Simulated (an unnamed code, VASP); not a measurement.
## ZnGe3: VASP beside the unnamed code

```xyz
4
Lattice="4.2779 0.0000 0.0000 0.0000 4.2779 0.0000 0.0000 0.0000 4.2779" Properties=species:S:1:pos:R:3 pbc="T T T"
Ge    2.1390    2.1390    0.0000
Ge    2.1390    0.0000    2.1390
Ge    0.0000    2.1390    2.1390
Zn    0.0000    0.0000    0.0000
```

Alike in both runs: task single point; functional PBE; k mesh 6 × 6 × 6; occupations fermi-dirac, width 0.05 eV; no spin polarisation.

```csv
,VASP,unnamed code
version,VASP 6.6.1,unnamed code
potentials or method,"VASP PAW PBE potentials, release 64 (Ge_d, Zn)",unnamed-code PAW
plane-wave cutoff (eV),520,420
valence electrons in the cell,54,54
```

|  | VASP | unnamed code | unnamed code less VASP |
| --- | --- | --- | --- |
| gap on the k mesh at the Fermi level (eV) | none | none | - |
| pressure (GPa) | -2.4 | -2.4 | -0.04 |

A gap of «none» marks a metal or a gap that the smearing closes. With one functional, cell and mesh, what is left measures potentials, basis and numerics.

Cost of the runs:

- unnamed code: 5.9 s of wall time on 2 threads of an Intel Xeon at 2.5 GHz (Skylake/Cascade Lake), started by `dft run input.yaml --threads 2 --pin off --max-ram 5120MiB --backend cpu --events-out ev --progress --plain --runs-dir out`.

Each time is that of a single run on a host shared with other jobs, which can slow it. A run may also have computed things that aren't shown. The unnamed code was a development build.
